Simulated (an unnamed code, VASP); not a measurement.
## Te2Mo in VASP and in the unnamed code

```xyz
6
Lattice="3.5203 0.0000 0.0000 -1.7602 3.0487 0.0000 0.0000 0.0000 13.9566" Properties=species:S:1:pos:R:3 pbc="T T T"
Te    0.0000    2.0325    8.6531
Te    1.7602    1.0162    1.6748
Te    0.0000    2.0325   12.2818
Te    1.7602    1.0162    5.3035
Mo    0.0000    2.0325    3.4892
Mo    1.7602    1.0162   10.4675
```

Alike in both runs: task single point; functional PBE; k mesh 4 × 4 × 1; occupations gaussian, width 0.05 eV; collinear spin.

|  | VASP | unnamed code |
| --- | --- | --- |
| version | VASP 6.6.1 | unnamed code |
| potentials or method | VASP PAW PBE potentials, release 64 (Te, Mo_sv) | scalar-relativistic, plane waves, PAW |
| plane-wave cutoff (eV) | 500 | 420 |
| valence electrons in the cell | 52 | 92 |

|  | VASP | unnamed code | unnamed code less VASP |
| --- | --- | --- | --- |
| gap on the k mesh at the Fermi level (eV) | 0.93 | 0.94 | +0.006 |
| least direct gap on the mesh (eV) | 1.32 | 1.32 | -0.004 |
| pressure (GPa) | 2.1 | 2.1 | 0.00 |
| traceless stress, the component that is largest in VASP (GPa) | 0.47 | 0.41 | -0.056 |
| rms of the force components (eV/Å) | 0.017 | 0.024 | +0.0070 |
| net moment per atom (μB) | 0.00 | 0.00 | 0.000 |

Atom by atom the forces differ by 0.007 eV/Å (rms over components). VASP's potentials hold 52 valence electrons a cell and the unnamed code's 92, so a difference there can come from the potentials and not from the codes. The unnamed code's warnings: seeded moment not kept.

The k mesh is coarse, so the values compare programs but aren't converged. Neither program's run includes spin-orbit coupling.

Time and hardware:

- unnamed code: 1.7 s of wall time on 4 threads of an Arm Neoverse V1, started by `dft run input.yaml --threads 4 --pin off --max-ram 8192MiB --backend cpu --events-out ev --progress --plain --runs-dir out`.

Each time is that of a single run on a host shared with other jobs, which can slow it. A time includes anything else that the run computed. The unnamed code was a development build.
